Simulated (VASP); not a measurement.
# AlCo (P4mm) in VASP: further runs

The runs below take AlCo through single point, with PBEsol.

Everything below comes from runs of VASP 6.6.1. Logs are shortened: lines on timing, memory, paths and dates and some standing lists are left out, and cuts for length are marked.

## Step 1: The cell of the first run

The structure is tetragonal, space group P4mm (No. 99). The conventional cell has a = 2.819 Å, b = 2.819 Å, c = 2.819 Å, α = 90.00°, β = 90.00°, γ = 90.00°. Within 3.2 Å of Al (site symmetry 4mm) lie 8 Co at 2.40 to 2.49 Å and 6 Al at 2.82 Å. Within 3.2 Å of Co (site symmetry 4mm) lie 8 Al at 2.40 to 2.49 Å and 6 Co at 2.82 Å.

## Step 2: Single point, PBEsol (all Co atoms moved +0.075 Å, as atom 2 along Cartesian [1 0 0])

Contents of INCAR:

```
SYSTEM = AlCo
  PREC = Accurate
  ENCUT = 520
  EDIFF = 1E-6
  ISMEAR = 0
  SIGMA = 0.15
  LREAL = .False.
  LASPH = .True.
  NELM = 60
  ALGO = Normal
  ISIF = 2
  LWAVE = .False.
  LCHARG = .False.
  GGA = PS
  NBANDS = 13
```

Contents of KPOINTS:

```
regular mesh
0
Gamma
  16 16 16
  0 0 0
```

Contents of POSCAR:

```
AlCo
1.0
    2.8194032100      0.0000000000      0.0000000000
    0.0000000000      2.8194032100      0.0000000000
    0.0000000000      0.0000000000      2.8194032100
Al Co
1 1
Direct
    0.0000000000      0.0000000000      0.0000000000
    0.5266013743      0.5000000000      0.5000000000
```

Potentials or basis: VASP PAW PBE potentials, release 64 (Al, Co).

The run is started by

```sh
$ cat potpaw_PBE.64/Al/POTCAR potpaw_PBE.64/Co/POTCAR > POTCAR
$ mpirun -np 1 vasp_std > vasp.out
```

OUTCAR:

```text
SYSTEM = AlCo
   PREC = Accurate
   ENCUT = 520
   EDIFF = 1E-6
   ISMEAR = 0
   LREAL = .False.
   LASPH = .True.
   NELM = 60
   ISIF = 2
   GGA = PS

 ion  position               nearest neighbor table
   1  0.000  0.000  0.000-   2 2.40   2 2.40   2 2.40   2 2.40   2 2.49   2 2.49   2 2.49   2 2.49

   2  0.527  0.500  0.500-   1 2.40   1 2.40   1 2.40   1 2.40   1 2.49   1 2.49   1 2.49   1 2.49

  LATTYP: Found a simple cubic cell.
 ALAT       =     2.8194032100

  Lattice vectors:

 A1 = (   2.8194032100,   0.0000000000,   0.0000000000)
 A2 = (   0.0000000000,   2.8194032100,   0.0000000000)
 A3 = (   0.0000000000,   0.0000000000,   2.8194032100)

Analysis of symmetry for initial positions (statically):
=====================================================================
 Subroutine PRICEL returns:
 Original cell was already a primitive cell.

 Routine SETGRP: Setting up the symmetry group for a
 simple cubic supercell.

 Subroutine GETGRP returns: Found  8 space group operations
 (whereof  8 operations were pure point group operations)
 out of a pool of 48 trial point group operations.

The static configuration has the point symmetry C_4v.

Analysis of symmetry for dynamics (positions and initial velocities):
=====================================================================
 Subroutine PRICEL returns:
 Original cell was already a primitive cell.

 Routine SETGRP: Setting up the symmetry group for a
 simple cubic supercell.

 Subroutine GETGRP returns: Found  8 space group operations
 (whereof  8 operations were pure point group operations)
 out of a pool of 48 trial point group operations.

The dynamic configuration has the point symmetry C_4v.

 Subroutine INISYM returns: Found  8 space group operations
 (whereof  8 operations are pure point group operations),
 and found     1 'primitive' translations

----------------------------------------------------------------------------------------

                                     Primitive cell

  volume of cell :      22.4115

  direct lattice vectors                    reciprocal lattice vectors
     2.819403210  0.000000000  0.000000000     0.354684990  0.000000000  0.000000000
     0.000000000  2.819403210  0.000000000     0.000000000  0.354684990  0.000000000
     0.000000000  0.000000000  2.819403210     0.000000000  0.000000000  0.354684990

  length of vectors
     2.819403210  2.819403210  2.819403210     0.354684990  0.354684990  0.354684990

  position of ions in fractional coordinates (direct lattice)
     0.000000000  0.000000000  0.000000000
     0.526601374  0.500000000  0.500000000

  ion indices of the primitive-cell ions
   primitive index   ion index
                 1           1
                 2           2

----------------------------------------------------------------------------------------

 KPOINTS: regular mesh

Automatic generation of k-mesh.
 Grid dimensions read from file:
 generate k-points for:   16   16   16

 Generating k-lattice:

  Cartesian coordinates                     Fractional coordinates (reciprocal lattice)
     0.022167812  0.000000000  0.000000000     0.062500000  0.000000000  0.000000000
     0.000000000  0.022167812  0.000000000     0.000000000  0.062500000  0.000000000
     0.000000000  0.000000000  0.022167812     0.000000000  0.000000000  0.062500000

  Length of vectors
     0.022167812  0.022167812  0.022167812

  Shift w.r.t. Gamma in fractional coordinates (k-lattice)
     0.000000000  0.000000000  0.000000000

 Subroutine IBZKPT returns following result:
 ===========================================

 Found    405 irreducible k-points:

 Following reciprocal coordinates:
            Coordinates               Weight
  0.000000  0.000000  0.000000      1.000000
  0.062500  0.000000  0.000000      2.000000
  0.000000  0.062500  0.000000      4.000000
  0.125000  0.000000  0.000000      2.000000
  0.000000  0.125000  0.000000      4.000000
  0.187500  0.000000  0.000000      2.000000
[... 16 lines left out ...]
  0.187500  0.062500  0.000000      8.000000
  0.000000  0.187500  0.062500      8.000000
 [... further k-points ...]
   k-points           NKPTS =    405   k-points in BZ     NKDIM =    405   number of bands    NBANDS=     13
   number of dos      NEDOS =    301   number of ions     NIONS =      2
   total plane-waves  NPLWV =  13824
   dimension x,y,z NGX =    24 NGY =   24 NGZ =   24
   dimension x,y,z NGXF=    48 NGYF=   48 NGZF=   48
   ions per type =               1   1
   NGX,Y,Z   is equivalent  to a cutoff of  14.15, 14.15, 14.15 a.u.
   NGXF,Y,Z  is equivalent  to a cutoff of  28.30, 28.30, 28.30 a.u.
 SYSTEM =  AlCo
   PREC   = accura    normal or accurate (medium, high low for compatibility)
   ISTART =      0    job   : 0-new  1-cont  2-samecut
   ICHARG =      2    charge: 1-file 2-atom 10-const
   ISPIN  =      1    spin polarized calculation?
   LNONCOLLINEAR =      F non collinear calculations
   LSORBIT =      F    spin-orbit coupling
   LASPH  =      T    aspherical Exc in radial PAW
   ENCUT  =  520.0 eV  38.22 Ry    6.18 a.u.   5.24  5.24  5.24*2*pi/ulx,y,z
   NELM   =     60;   NELMIN=  2; NELMDL= -5     # of ELM steps
   EDIFF  = 0.1E-05   stopping-criterion for ELM
   LREAL  =      F    real-space projection
   EDIFFG = 0.1E-04   stopping-criterion for IOM
   NSW    =      0    number of steps for IOM
   IBRION =     -1    ionic relax: 0-MD 1-quasi-New 2-CG
   NFREE  =      0    steps in history (QN), initial steepest desc. (CG)
   ISIF   =      2    stress and relaxation
   ISYM   =      2    0-nonsym 1-usesym 2-fastsym
   POTIM  = 0.5000    time-step for ionic-motion
   TEBEG  =    0.0;   TEEND  =   0.0 temperature during run
   PSTRESS=    0.0 pullay stress
   NELECT =      12.0000    total number of electrons
   NUPDOWN=      -1.0000    fix difference up-down
   EMIN   =  10.00;   EMAX   =-10.00  energy-range for DOS
   EFERMI =   0.00;   METHOD = LEGACY
   ISMEAR =     0;   SIGMA  =   0.15  broadening in eV -4-tet -1-fermi 0-gaus
   EFERMI_NEDOS =   21; number of points for ismear=-14 and -15
   IALGO  =     38    algorithm
   IMIX   =      4    mixing-type and parameters
     AMIX     =   0.40;   BMIX     =  1.00
     AMIX_MAG =   1.60;   BMIX_MAG =  1.00
  volume/ion in A,a.u.               =      11.21        75.62
  Fermi-wavevector in a.u.,A,eV,Ry     =   1.329366  2.512138 24.044423  1.767215
  Thomas-Fermi vector in A             =   2.458534
   LORBIT       =      0    0 simple, 1 ext, 2 COOP (PROOUT), +10 PAW based schemes
   GGA     = PS    functional components
   LHFCALC =     F    Hartree Fock is set to
   AEXX    =    0.0000 exact exchange contribution
   IVDW    =     0    specifies the selected vdW correction
   LEPSILON=     F    determine dielectric tensor
   LRPA    =     F    only Hartree local field effects (RPA)
 non-spin polarized calculation
 Gauss-broadening in eV      SIGMA  =   0.15
  energy-cutoff  :      520.00
  volume of cell :       22.41
 maximum number of plane-waves:       624
 NGX is ok and might be reduce to    24
   NGX = 11   NGY = 11   NGZ = 11

 number of electron      11.9999998 magnetization

 Free energy of the ion-electron system (eV)
  ---------------------------------------------------
  ext. energy  EPLUGINS =         0.00000000
  ---------------------------------------------------
  free energy    TOTEN  =       -13.06294402 eV

  energy without entropy =      -13.05372024  energy(sigma->0) =      -13.05833213

 E-fermi :  10.8703     XC(G=0): -12.5421

 val. band max:       10.8405856921   @ k =   0.5000   0.3750   0.0625
 cond. band min:      10.8713877485   @ k =   0.1875   0.5000   0.4375
 fundamental gap:      0.0308020565
 Fermi energy:        10.8702926065

 k-point     1 :       0.0000    0.0000    0.0000
  band No.  band energies     occupation
      1      -0.4025      2.00000
      2       7.7433      2.00000
      3       7.7511      2.00000
      4      10.0195      2.00000
      5      10.0266      2.00000
      6      10.0266      2.00000
      7      17.0130      0.00000
      8      17.0150      0.00000
      9      17.0150      0.00000
     10      19.7807      0.00000
     11      19.7889      0.00000
     12      26.6073      0.00000
     13      32.8070      0.00000

 k-point     2 :       0.0625    0.0000    0.0000
  band No.  band energies     occupation
      1      -0.3266      2.00000
      2       7.7453      2.00000
      3       7.7648      2.00000
      4       9.9844      2.00000
      5       9.9844      2.00000
      6      10.0239      2.00000
      7      16.2535      0.00000
      8      17.1211      0.00000
      9      17.1211      0.00000
     10      19.7686      0.00000
     11      20.4982      0.00000
     12      26.8431      0.00000
     13      31.9368      0.00000

 k-point     3 :       0.0000    0.0625    0.0000
  band No.  band energies     occupation
      1      -0.3266      2.00000
      2       7.7393      2.00000
      3       7.7710      2.00000
      4       9.9767      2.00000
      5       9.9845      2.00000
      6      10.0314      2.00000
      7      16.2466      0.00000
      8      17.1214      0.00000
      9      17.1302      0.00000
     10      19.7746      0.00000
     11      20.4879      0.00000
     12      26.8447      0.00000
     13      31.9376      0.00000
[... 305 lines left out ...]
 k-point    23 :       0.1875    0.0625    0.0000
  band No.  band energies     occupation
      1       0.3478      2.00000
      2       7.6260      2.00000
      3       7.9232      2.00000
      4       9.6501      2.00000
      5       9.7099      2.00000
      6      10.0175      2.00000
      7      13.6446      0.00000
      8      17.0811      0.00000
      9      18.0166      0.00000
     10      20.2462      0.00000
     11      23.0524      0.00000
     12      28.0217      0.00000
     13      28.9754      0.00000

 k-point    24 :       0.0000    0.1875    0.0625
  band No.  band energies     occupation
      1       0.3483      2.00000
      2       7.6219      2.00000
      3       7.9293      2.00000
      4       9.6411      2.00000
      5       9.7105      2.00000
      6      10.0247      2.00000
      7      13.6404      0.00000
      8      17.0695      0.00000
      9      18.0434      0.00000
     10      20.2423      0.00000
     11      23.0324      0.00000
     12      28.0551      0.00000
     13      28.7619      0.00000

 [... further k-points ...]

------------------------ aborting loop because EDIFF is reached ----------------------------------------

  FORCE on cell =-STRESS in cart. coord.  units (eV):
  Direction    XX          YY          ZZ          XY          YZ          ZX
  --------------------------------------------------------------------------------------
  -------------------------------------------------------------------------------------
  Total        0.1406716      0.1927932      0.1927932      0.0000000      0.0000000      0.0000000
  in kB       10.0564655     13.7825894     13.7825894      0.0000000      0.0000000      0.0000000
  external PRESSURE =      12.5405481 kB  Pullay stress =       0.0000000 kB

 VOLUME and BASIS-vectors are now :
 -----------------------------------------------------------------------------
  energy-cutoff  :      520.00
  volume of cell :       22.41
      direct lattice vectors                 reciprocal lattice vectors
     2.819403210  0.000000000  0.000000000     0.354684990  0.000000000  0.000000000
     0.000000000  2.819403210  0.000000000     0.000000000  0.354684990  0.000000000
     0.000000000  0.000000000  2.819403210     0.000000000  0.000000000  0.354684990

 POSITION                                       TOTAL-FORCE (eV/Angst)
 -----------------------------------------------------------------------------------
      0.00000      0.00000      0.00000         0.600652      0.000000     -0.000000
      1.48470      1.40970      1.40970        -0.600652     -0.000000      0.000000
 -----------------------------------------------------------------------------------
    total drift:                               -0.000134     -0.000000      0.000002

  FREE ENERGIE OF THE ION-ELECTRON SYSTEM (eV)
  ---------------------------------------------------
  free  energy   TOTEN  =       -13.0629440210 eV

  energy  without entropy=      -13.0537202365  energy(sigma->0) =      -13.05833213
```

Wall time 2 min (1 thread of Intel Xeon 8259CL, shared host); peak memory 0.25 GiB.

Results:

| Item | Value |
| --- | --- |
| Free energy | -13.0629 eV |
| Pressure | 1.3 GPa |
| Largest force | 0.601 eV/Å |
| Band gap on the k mesh | zero (bands 6 and 7 overlap by 2.62 eV) |

Forces in eV/Å, atoms in the order of the input:
```
Al   0.601  0.000  0.000
Co  -0.601  0.000  0.000
```

Levels at points of the mesh, in eV from the Fermi level:
```csv
k point,band 2,band 3,band 4,band 5,band 6,band 7,band 8,band 9,band 10,band 11
"(0.00, 0.00, 0.00)",-3.13,-3.12,-0.85,-0.84,-0.84,6.14,6.14,6.14,8.91,8.92
"(0.50, 0.00, 0.00)",-6.74,-2.51,-1.76,-1.76,-0.73,0.20,8.49,10.76,10.76,12.05
"(0.00, 0.50, 0.00)",-6.78,-2.51,-1.77,-1.76,-0.73,0.19,8.48,10.78,10.81,11.98
"(0.50, 0.50, 0.00)",-3.24,-2.72,-2.68,-1.56,-1.55,-0.25,2.51,3.70,13.16,16.12
"(0.00, 0.50, 0.50)",-3.19,-2.73,-2.73,-1.53,-1.53,-0.26,2.50,3.70,13.18,15.71
"(0.50, 0.50, 0.50)",-4.06,-4.06,-0.22,-0.21,2.37,2.37,2.39,4.39,5.57,5.57
```

Caveat: the cell differs from its parent crystal (all Co atoms moved +0.075 Å, as atom 2 along Cartesian [1 0 0]); the PAW data sets were made with another functional, which shifts forces and pressure a little; the run has no spin polarisation. Spin polarisation is off, so any magnetic state and its effect on volume and gap are missing.

## Step 3: Single point, PBEsol (all Co atoms moved +0.113 Å, as atom 2 along Cartesian [1 0 0])

Contents of INCAR:

```
ALGO = Normal
EDIFF = 1E-7
ENCUT = 520
GGA = PS
ISIF = 2
ISMEAR = 0
LASPH = True
LCHARG = True
LELF = True
LREAL = False
LVHAR = True
LWAVE = False
NBANDS = 13
NELM = 80
PREC = Accurate
SIGMA = 0.15
```

Contents of KPOINTS:

```
k-points
0
Gamma
  16 16 16
```

Changes to POSCAR since step 2:

```diff
@@ -9,2 +9,2 @@
     0.0000000000      0.0000000000      0.0000000000
-    0.5266013743      0.5000000000      0.5000000000
+    0.5399020614      0.5000000000      0.5000000000
```

Potentials or basis: VASP PAW PBE potentials, release 64 (Al, Co).

The run is started by

```sh
$ cat potpaw_PBE.64/Al/POTCAR potpaw_PBE.64/Co/POTCAR > POTCAR
$ mpirun -np 1 vasp_std > vasp.out
```

It took 97 s on 1 thread of Intel Xeon 8259CL, shared host; peak memory 0.25 GiB.

It converged, with:

```
Free energy            : -13.0348 eV
Pressure               : 1.8 GPa
Largest force          : 0.901 eV/Å
Band gap on the k mesh : zero (bands 6 and 7 overlap by 2.61 eV)
```

Forces on the atoms (eV/Å):
```
Al   0.901  0.000  0.000
Co  -0.901  0.000  0.000
```

Stress tensor (GPa, compression positive):
```
1.27 0.00 0.00
0.00 2.12 0.00
0.00 0.00 2.12
```

Levels at points of the mesh, in eV from the Fermi level:
```csv
k point,band 4,band 5,band 6,band 7,band 8,band 9
"(0.00, 0.00, 0.00)",-0.86,-0.84,-0.84,6.15,6.15,6.15
"(0.50, 0.00, 0.00)",-1.76,-1.76,-0.74,0.20,8.51,10.74
"(0.00, 0.50, 0.00)",-1.78,-1.76,-0.73,0.18,8.50,10.79
"(0.50, 0.50, 0.00)",-2.64,-1.57,-1.55,-0.25,2.52,3.69
"(0.00, 0.50, 0.50)",-2.75,-1.51,-1.51,-0.26,2.50,3.69
"(0.50, 0.50, 0.50)",-0.22,-0.21,2.35,2.35,2.41,4.32
```

Caveat: the cell differs from its parent crystal (all Co atoms moved +0.113 Å, as atom 2 along Cartesian [1 0 0]); the PAW data sets were made with another functional, which shifts forces and pressure a little; the run has no spin polarisation.

## Step 4: Single point, PBEsol (all Co atoms moved +0.037 Å, as atom 2 along Cartesian [1 0 0])

Contents of INCAR:

```
  PREC = Accurate
  ENCUT = 520
  EDIFF = 1E-7
  ISMEAR = 0
  SIGMA = 0.15
  LREAL = False
  LASPH = True
  NELM = 100
  ALGO = Normal
  ISIF = 2
  LWAVE = False
  LCHARG = False
  GGA = PS
  NBANDS = 13
```

Contents of KPOINTS:

```
Automatic mesh
0
Gamma
  16 16 16
```

Changes to POSCAR since step 3:

```diff
@@ -9,2 +9,2 @@
     0.0000000000      0.0000000000      0.0000000000
-    0.5399020614      0.5000000000      0.5000000000
+    0.5133006871      0.5000000000      0.5000000000
```

The run is started by

```sh
$ cat potpaw_PBE.64/Al/POTCAR potpaw_PBE.64/Co/POTCAR > POTCAR
$ mpirun -np 1 vasp_std > vasp.out
```

Wall time 1.8 min (1 thread of Intel Xeon 8259CL, shared host); peak memory 0.24 GiB.

The run converged. Its results:

* Free energy: -13.0798 eV
* Pressure: 0.9 GPa
* Largest force: 0.301 eV/Å
* Band gap on the k mesh: zero (bands 6 and 7 overlap by 2.63 eV)

Forces on the atoms (eV/Å):
```
Al   0.301  0.000  0.000
Co  -0.301  0.000  0.000
```

Stress tensor (GPa, compression positive):
```
0.86 0.00 0.00
0.00 0.96 0.00
0.00 0.00 0.96
```

Levels at points of the mesh, in eV from the Fermi level:
| k point | band 2 | band 3 | band 4 | band 5 | band 6 | band 7 | band 8 | band 9 | band 10 | band 11 |
| --- | --- | --- | --- | --- | --- | --- | --- | --- | --- | --- |
| (0.00, 0.00, 0.00) | -3.12 | -3.12 | -0.85 | -0.84 | -0.84 | 6.14 | 6.14 | 6.14 | 8.90 | 8.90 |
| (0.50, 0.00, 0.00) | -6.77 | -2.50 | -1.76 | -1.76 | -0.73 | 0.19 | 8.47 | 10.77 | 10.77 | 12.03 |
| (0.00, 0.50, 0.00) | -6.79 | -2.50 | -1.76 | -1.76 | -0.73 | 0.19 | 8.47 | 10.78 | 10.78 | 12.02 |
| (0.50, 0.50, 0.00) | -3.21 | -2.72 | -2.71 | -1.55 | -1.55 | -0.25 | 2.51 | 3.70 | 13.15 | 16.13 |
| (0.00, 0.50, 0.50) | -3.20 | -2.73 | -2.73 | -1.54 | -1.54 | -0.25 | 2.51 | 3.70 | 13.16 | 15.92 |
| (0.50, 0.50, 0.50) | -4.07 | -4.07 | -0.21 | -0.21 | 2.38 | 2.38 | 2.38 | 4.44 | 5.56 | 5.56 |

Caveat: the cell differs from its parent crystal (all Co atoms moved +0.037 Å, as atom 2 along Cartesian [1 0 0]); the PAW data sets were made with another functional, which shifts forces and pressure a little; the run has no spin polarisation.

## Step 5: The runs side by side

| cell | gap on the mesh (eV) | pressure (GPa) | largest force (eV/Å) |
| --- | --- | --- | --- |
| as given, atomic positions A | none | 1.3 | 0.60 |
| as given, atomic positions B | none | 1.8 | 0.90 |
| as given, atomic positions C | none | 0.9 | 0.30 |

Alike in all rows: task single point; level PBEsol; potentials or basis VASP PAW PBE potentials, release 64 (Al, Co); no spin polarisation; k mesh 16 × 16 × 16; cutoff (eV) 520; smearing gaussian 0.15 eV.

Caveats: the PAW data sets were made with another functional, which shifts forces and pressure a little; the run has no spin polarisation.

Absolute energies hang on the potentials; compare differences alone.
